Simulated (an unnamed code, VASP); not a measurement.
## CaS: VASP beside the unnamed code

```xyz
2
Lattice="0.0000 2.7818 2.7818 2.7818 0.0000 2.7818 2.7818 2.7818 0.0000" Properties=species:S:1:pos:R:3 pbc="T T T"
Ca    0.0000    0.0000    0.0000
S     2.7818    2.7818    2.7818
```

Alike in both runs: functional LDA; k mesh 8 × 8 × 8; occupations gaussian, width 0.02 eV; no spin polarisation.

The unnamed code relaxed the structure, and its values are those at the end. VASP's run is a single point on that final structure, the one shown.

|  | VASP | unnamed code |
| --- | --- | --- |
| version | VASP 6.6.1 | unnamed code |
| potentials or method | VASP PAW LDA potentials, release 64 (Ca_sv, S), cutoff 500 eV | scalar-relativistic, plane waves, PAW |
| valence electrons in the cell | 16 | 16 |

The unnamed code gave:

* gap on the k mesh at the Fermi level (eV): 1.97
* least direct gap on the mesh (eV): 2.84
* pressure (GPa): 0.0

**Question.** What did VASP give for the same quantities?

**Answer.** gap on the k mesh at the Fermi level (eV): 1.96; least direct gap on the mesh (eV): 2.83; pressure (GPa): 0.3.

LDA's correlation is that of Perdew and Zunger in VASP and of Perdew and Wang (1992) in the unnamed code.

How long it took:

|  | VASP | unnamed code |
| --- | --- | --- |
| wall time | not given | 2 s |
| run on | 1 core | 2 threads |
| processor | Intel Xeon 8259CL | AMD EPYC 7R13 (Zen 3) |
| launch command | `mpirun -np 1 vasp_std > vasp.out` | `dft run input.yaml --threads 2 --pin off --max-ram 22528MiB --backend cpu --events-out ev --progress --plain --runs-dir out` |

Each run was timed once on a shared host, so it is rough. The unnamed code's time covers its whole relaxation, of 5 steps. The unnamed code was a development build. These times show the scale of the cost.
